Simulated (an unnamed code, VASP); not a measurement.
**MgO2: VASP beside the unnamed code**

```
Mg O
1.0
     1.60476    0.92651    3.31928
    -1.60476    0.92651    3.31928
     0.00000   -1.85302    3.31928
Mg O
1 2
Direct
  0.00000 0.00000 0.00000
  0.42879 0.42879 0.42879
  0.57121 0.57121 0.57121
```

Change from the starting cell: strain +0.000 along x and y, -0.050 along z, atoms carried along.

Alike in both runs: task single point; functional PBEsol; k mesh 12 × 12 × 12; occupations gaussian, width 0.05 eV; no spin polarisation.

|  | VASP | unnamed code |
| --- | --- | --- |
| version | VASP 6.6.1 | unnamed code |
| potentials or method | VASP PAW PBE potentials, release 64 (Mg_sv, O) | scalar-relativistic, plane waves, PAW |
| plane-wave cutoff (eV) | 840 | 420 |
| valence electrons in the cell | 22 | 22 |

```tsv
	VASP	unnamed code	unnamed code less VASP
gap on the k mesh at the Fermi level (eV)	3.13	3.14	+0.014
least direct gap on the mesh (eV)	3.25	3.27	+0.022
pressure (GPa)	6.2	5.6	-0.55
traceless stress, the component that is largest in VASP (GPa)	17.34	16.24	-1.094
rms of the force components (eV/Å)	0.750	0.661	-0.0895
```

VASP's potentials were made for PBE, not for PBEsol. Atom by atom the forces differ by 0.089 eV/Å (rms over components). The functional is the same, so the differences come from potentials, cutoffs and numerics.

How long it took:

|  | VASP | unnamed code |
| --- | --- | --- |
| wall time | not given | 4.7 s |
| run on | 1 core | 1 thread |
| processor | Intel Xeon Platinum 8488C (Sapphire Rapids) | Intel Xeon Platinum 8259CL (Skylake/Cascade Lake) |
| launch command | `mpirun -np 1 vasp_std > vasp.out` | `dft run input.yaml --threads 1 --pin off --max-ram 2560MiB --backend cpu --events-out ev --progress --plain --runs-dir out` |

Each run was timed once on a host shared with other jobs, which can slow it. A time includes anything else that the run computed. The unnamed code was a development build.
